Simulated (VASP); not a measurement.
# Cu in VASP: single point with LDA

Aim: the single point of Cu with LDA.

All numbers are computed with VASP 6.6.1; they aren't measurements. Logs are shortened: lines on timing, memory, paths and dates and some standing lists are left out, and cuts for length are marked.

### Step 1. The cell of the first run

The cell holds a slab with vacuum, 15 atoms: a = 4.986 Å, b = 4.986 Å, c = 18.006 Å, α = 90.00°, β = 90.00°, γ = 90.00°.

### Step 2. Single point, LDA

Input file INCAR:

```
PREC     = Accurate       # precision mode
ENCUT    = 520            # plane-wave cutoff, eV
EDIFF    = 1E-6           # SCF threshold, eV
ISMEAR   = 1              # smearing method
SIGMA    = 0.1            # smearing width, eV
LREAL    = False          # projectors in reciprocal space
LASPH    = True           # aspherical terms in the spheres
NELM     = 120            # most SCF steps
ALGO     = Normal         # electronic algorithm
ISIF     = 2              # what is computed and relaxed
LWAVE    = False          # write WAVECAR
LCHARG   = True           # write CHGCAR
GGA      = CA             # functional
LELF     = True           # ELF
LVHAR    = True         
NBANDS   = 96             # bands
GGA_COMPAT= False        
NELMDL   = -8
```

Input file KPOINTS:

```
regular mesh
0
Gamma
  6 6 1
```

Input file POSCAR:

```
Cu
1.0
    4.9862937880      0.0000000000      0.0000000000
    0.0000000000      4.9862937880      0.0000000000
    0.0000000000      0.0000000000     18.0056637285
Cu
15
Direct
    0.0000000000      0.0000000000      0.0000000000
   -0.0037350607      0.0037350607      0.1949119715
    0.0000000000      0.5000000000      0.0000000000
   -0.0037350607      0.4962649393      0.1949119715
    0.5000000000      0.0000000000      0.0000000000
    0.5037350607      0.0037350607      0.1949119715
    0.5000000000      0.5000000000      0.0000000000
    0.5037350607      0.4962649393      0.1949119715
    0.2500000000      0.2500000000      0.0972702789
    0.2500000000      0.2500000000      0.2857335639
    0.2500000000      0.7500000000      0.0972702789
    0.2500000000      0.7500000000      0.2849531454
    0.7500000000      0.2500000000      0.0972702789
    0.7500000000      0.7500000000      0.0972702789
    0.7500000000      0.7500000000      0.2857335639
```

Potentials or basis: VASP PAW LDA potentials, release 64 (Cu).

Launch:

```console
$ cat potpaw_LDA.64/Cu/POTCAR > POTCAR
$ mpirun -np 1 vasp_std > vasp.out
```

OUTCAR:

```text
PREC = Accurate
   ENCUT = 520
   EDIFF = 1E-6
   ISMEAR = 1
   LREAL = False
   LASPH = True
   NELM = 120
   ISIF = 2
   GGA = CA
   NELMDL = -8

 ion  position               nearest neighbor table
   1  0.000  0.000  0.000-   9 2.49  11 2.49  13 2.49  14 2.49   3 2.49   5 2.49   3 2.49   5 2.49

   2  0.996  0.004  0.195-  10 2.40  15 2.40  12 2.41   6 2.46   4 2.46  13 2.47  14 2.49   9 2.49
                            11 2.51   6 2.53   4 2.53
   3  0.000  0.500  0.000-   9 2.49  11 2.49  13 2.49  14 2.49   1 2.49   7 2.49   1 2.49   7 2.49
[... 9 lines left out ...]
   8  0.504  0.496  0.195-  10 2.40  15 2.40  12 2.41   6 2.46   4 2.46  13 2.47  14 2.49   9 2.49
                            11 2.51   6 2.53   4 2.53
   9  0.250  0.250  0.097-   1 2.49   3 2.49   5 2.49   7 2.49   2 2.49   6 2.49   4 2.49   8 2.49
                            11 2.49  13 2.49  11 2.49  13 2.49
  10  0.250  0.250  0.286-   2 2.40   4 2.40   6 2.40   8 2.40  12 2.49  12 2.49
  11  0.250  0.750  0.097-   1 2.49   3 2.49   5 2.49   7 2.49   9 2.49  14 2.49   9 2.49  14 2.49
                             2 2.51   6 2.51   4 2.51   8 2.51
  12  0.250  0.750  0.285-   2 2.41   4 2.41   6 2.41   8 2.41  10 2.49  15 2.49  10 2.49  15 2.49

  13  0.750  0.250  0.097-   2 2.47   4 2.47   6 2.47   8 2.47   5 2.49   3 2.49   7 2.49   1 2.49
                             9 2.49  14 2.49  14 2.49   9 2.49
  14  0.750  0.750  0.097-   1 2.49   3 2.49   5 2.49   7 2.49   2 2.49   6 2.49   4 2.49   8 2.49
                            11 2.49  13 2.49  13 2.49  11 2.49
  15  0.750  0.750  0.286-   2 2.40   4 2.40   6 2.40   8 2.40  12 2.49  12 2.49

  LATTYP: Found a simple tetragonal cell.
 ALAT       =     4.9862937880
 C/A-ratio  =     3.6110314582

  Lattice vectors:

 A1 = (   4.9862937880,   0.0000000000,   0.0000000000)
 A2 = (   0.0000000000,   4.9862937880,   0.0000000000)
 A3 = (   0.0000000000,   0.0000000000,  18.0056637285)

Analysis of symmetry for initial positions (statically):
=====================================================================
 Subroutine PRICEL returns:
 Original cell was already a primitive cell.

 Routine SETGRP: Setting up the symmetry group for a
 simple tetragonal supercell.

 Subroutine GETGRP returns: Found  8 space group operations
 (whereof  2 operations were pure point group operations)
 out of a pool of 16 trial point group operations.

The static configuration has the point symmetry C_1h.
 The point group associated with its full space group is C_4v.

Analysis of symmetry for dynamics (positions and initial velocities):
=====================================================================
 Subroutine PRICEL returns:
 Original cell was already a primitive cell.

 Routine SETGRP: Setting up the symmetry group for a
 simple tetragonal supercell.

 Subroutine GETGRP returns: Found  8 space group operations
 (whereof  2 operations were pure point group operations)
 out of a pool of 16 trial point group operations.

The dynamic configuration has the point symmetry C_1h.
 The point group associated with its full space group is C_4v.

 Subroutine INISYM returns: Found  8 space group operations
 (whereof  2 operations are pure point group operations),
 and found     1 'primitive' translations

----------------------------------------------------------------------------------------

                                     Primitive cell

  volume of cell :     447.6771

  direct lattice vectors                    reciprocal lattice vectors
     4.986293788  0.000000000  0.000000000     0.200549755  0.000000000  0.000000000
     0.000000000  4.986293788  0.000000000     0.000000000  0.200549755  0.000000000
     0.000000000  0.000000000 18.005663729     0.000000000  0.000000000  0.055538080

  length of vectors
     4.986293788  4.986293788 18.005663729     0.200549755  0.200549755  0.055538080

  position of ions in fractional coordinates (direct lattice)
     0.000000000  0.000000000  0.000000000
     0.996264939  0.003735061  0.194911971
     0.000000000  0.500000000  0.000000000
     0.996264939  0.496264939  0.194911971
     0.500000000  0.000000000  0.000000000
     0.503735061  0.003735061  0.194911971
     0.500000000  0.500000000  0.000000000
     0.503735061  0.496264939  0.194911971
     0.250000000  0.250000000  0.097270279
     0.250000000  0.250000000  0.285733564
[... 41 lines left out ...]

  Shift w.r.t. Gamma in fractional coordinates (k-lattice)
     0.000000000  0.000000000  0.000000000

 Subroutine IBZKPT returns following result:
 ===========================================

 Found     10 irreducible k-points:

 Following reciprocal coordinates:
            Coordinates               Weight
  0.000000  0.000000  0.000000      1.000000
  0.166667  0.000000  0.000000      4.000000
  0.333333  0.000000  0.000000      4.000000
  0.500000  0.000000  0.000000      2.000000
  0.166667  0.166667  0.000000      4.000000
  0.333333  0.166667  0.000000      8.000000
  0.500000  0.166667  0.000000      4.000000
  0.333333  0.333333  0.000000      4.000000
  0.500000  0.333333  0.000000      4.000000
  0.500000  0.500000  0.000000      1.000000
   k-points           NKPTS =     10   k-points in BZ     NKDIM =     10   number of bands    NBANDS=     96
   number of dos      NEDOS =    301   number of ions     NIONS =     15
   total plane-waves  NPLWV = 224000
   dimension x,y,z NGX =    40 NGY =   40 NGZ =  140
   dimension x,y,z NGXF=    80 NGYF=   80 NGZF=  280
   ions per type =              15
   NGX,Y,Z   is equivalent  to a cutoff of  13.34, 13.34, 12.93 a.u.
   NGXF,Y,Z  is equivalent  to a cutoff of  26.67, 26.67, 25.85 a.u.
 SYSTEM =  unknown system
   PREC   = accura    normal or accurate (medium, high low for compatibility)
   ISTART =      0    job   : 0-new  1-cont  2-samecut
   ICHARG =      2    charge: 1-file 2-atom 10-const
   ISPIN  =      1    spin polarized calculation?
   LNONCOLLINEAR =      F non collinear calculations
   LSORBIT =      F    spin-orbit coupling
   LASPH  =      T    aspherical Exc in radial PAW
   ENCUT  =  520.0 eV  38.22 Ry    6.18 a.u.   9.27  9.27 33.48*2*pi/ulx,y,z
   NELM   =    120;   NELMIN=  2; NELMDL= -8     # of ELM steps
   EDIFF  = 0.1E-05   stopping-criterion for ELM
   LREAL  =      F    real-space projection
   EDIFFG = 0.1E-04   stopping-criterion for IOM
   NSW    =      0    number of steps for IOM
   IBRION =     -1    ionic relax: 0-MD 1-quasi-New 2-CG
   NFREE  =      0    steps in history (QN), initial steepest desc. (CG)
   ISIF   =      2    stress and relaxation
   ISYM   =      2    0-nonsym 1-usesym 2-fastsym
   POTIM  = 0.5000    time-step for ionic-motion
   TEBEG  =    0.0;   TEEND  =   0.0 temperature during run
   PSTRESS=    0.0 pullay stress
   NELECT =     165.0000    total number of electrons
   NUPDOWN=      -1.0000    fix difference up-down
   EMIN   =  10.00;   EMAX   =-10.00  energy-range for DOS
   EFERMI =   0.00;   METHOD = LEGACY
   ISMEAR =     1;   SIGMA  =   0.10  broadening in eV -4-tet -1-fermi 0-gaus
   EFERMI_NEDOS =   21; number of points for ismear=-14 and -15
   IALGO  =     38    algorithm
   IMIX   =      4    mixing-type and parameters
     AMIX     =   0.40;   BMIX     =  1.00
     AMIX_MAG =   1.60;   BMIX_MAG =  1.00
  volume/ion in A,a.u.               =      29.85       201.40
  Fermi-wavevector in a.u.,A,eV,Ry     =   1.173765  2.218094 18.745080  1.377725
  Thomas-Fermi vector in A             =   2.310173
   LORBIT       =      0    0 simple, 1 ext, 2 COOP (PROOUT), +10 PAW based schemes
   GGA     = CA    functional components
   LHFCALC =     F    Hartree Fock is set to
   AEXX    =    0.0000 exact exchange contribution
   IVDW    =     0    specifies the selected vdW correction
   LEPSILON=     F    determine dielectric tensor
   LRPA    =     F    only Hartree local field effects (RPA)
 non-spin polarized calculation
 Methfessel and Paxton  Order N= 1 SIGMA  =   0.10
  energy-cutoff  :      520.00
  volume of cell :      447.68
 maximum number of plane-waves:     12098
 NGX is ok and might be reduce to    40

 number of electron     165.0000105 magnetization

 Free energy of the ion-electron system (eV)
  ---------------------------------------------------
  ext. energy  EPLUGINS =         0.00000000
  ---------------------------------------------------
  free energy    TOTEN  =       -63.87388733 eV

  energy without entropy =      -63.86830667  energy(sigma->0) =      -63.87202711

 E-fermi :   0.0832     XC(G=0):  -6.1328

 val. band max:        0.0669426791   @ k =   0.0000   0.0000   0.0000
 cond. band min:       0.1510460379   @ k =   0.1667   0.0000   0.0000
 fundamental gap:      0.0841033587
 Fermi energy:         0.0831982106

 k-point     1 :       0.0000    0.0000    0.0000
  band No.  band energies     occupation
      1      -9.0696      2.00000
      2      -7.1315      2.00000
      3      -5.2502      2.00000
      4      -5.2238      2.00000
      5      -5.1856      2.00000
      6      -5.1586      2.00000
[... 959 lines left out ...]
     93       5.4846      0.00000
     94       5.4846      0.00000
 [bands above 94 left out]

------------------------ aborting loop because EDIFF is reached ----------------------------------------

  FORCE on cell =-STRESS in cart. coord.  units (eV):
  Direction    XX          YY          ZZ          XY          YZ          ZX
  --------------------------------------------------------------------------------------
  -------------------------------------------------------------------------------------
  Total       -6.0600143     -6.0600143     -1.1951979      0.0000000      0.0000000      0.0000000
  in kB      -21.6879932    -21.6879932     -4.2774560      0.0000000      0.0000000      0.0000000
  external PRESSURE =     -15.8844808 kB  Pullay stress =       0.0000000 kB

 VOLUME and BASIS-vectors are now :
 -----------------------------------------------------------------------------
  energy-cutoff  :      520.00
  volume of cell :      447.68
      direct lattice vectors                 reciprocal lattice vectors
     4.986293788  0.000000000  0.000000000     0.200549755  0.000000000  0.000000000
     0.000000000  4.986293788  0.000000000     0.000000000  0.200549755  0.000000000
     0.000000000  0.000000000 18.005663729     0.000000000  0.000000000  0.055538080

 POSITION                                       TOTAL-FORCE (eV/Angst)
 -----------------------------------------------------------------------------------
      0.00000      0.00000      0.00000         0.001059     -0.001059      0.220943
      4.96767      0.01862      3.50952        -0.003528      0.003528     -0.003357
      0.00000      2.49315      0.00000         0.001059      0.001059      0.220943
      4.96767      2.47452      3.50952        -0.003528     -0.003528     -0.003357
      2.49315      0.00000      0.00000        -0.001059     -0.001059      0.220943
      2.51177      0.01862      3.50952         0.003528      0.003528     -0.003357
      2.49315      2.49315      0.00000        -0.001059      0.001059      0.220943
      2.51177      2.47452      3.50952         0.003528     -0.003528     -0.003357
      1.24657      1.24657      1.75142        -0.000000     -0.000000     -0.223414
      1.24657      1.24657      5.14482        -0.000000     -0.000000      0.052021
      1.24657      3.73972      1.75142        -0.000000     -0.000000     -0.274975
      1.24657      3.73972      5.13077        -0.000000     -0.000000      0.036033
      3.73972      1.24657      1.75142        -0.000000      0.000000     -0.288614
      3.73972      3.73972      1.75142         0.000000      0.000000     -0.223414
      3.73972      3.73972      5.14482         0.000000     -0.000000      0.052021
 -----------------------------------------------------------------------------------
    total drift:                                0.000000      0.000000      0.001028

  FREE ENERGIE OF THE ION-ELECTRON SYSTEM (eV)
  ---------------------------------------------------
  free  energy   TOTEN  =       -63.8738873318 eV

  energy  without entropy=      -63.8683066724  energy(sigma->0) =      -63.87202711
```

Wall time 29 min (1 thread of Oxide Virtual Turin-like, shared host); peak memory 0.51 GiB.

What came out:

* Free energy: -63.8739 eV
* Largest force: 0.289 eV/Å
* Band gap on the k mesh: zero (an odd number of electrons rules out a gap without spin polarisation)

Forces in eV/Å, atoms in the order of the input:
```
Cu   0.001 -0.001  0.221
Cu  -0.004  0.004 -0.003
Cu   0.001  0.001  0.221
Cu  -0.004 -0.004 -0.003
Cu  -0.001 -0.001  0.221
Cu   0.004  0.004 -0.003
Cu  -0.001  0.001  0.221
Cu   0.004 -0.004 -0.003
Cu   0.000  0.000 -0.223
Cu   0.000  0.000  0.052
Cu   0.000  0.000 -0.275
Cu   0.000  0.000  0.036
Cu   0.000  0.000 -0.289
Cu   0.000  0.000 -0.223
Cu   0.000  0.000  0.052
```

Caveat: there is no dipole correction, which matters where the two faces differ.

The gap in the log of VASP goes by the Fermi energy; the results here count the filled bands.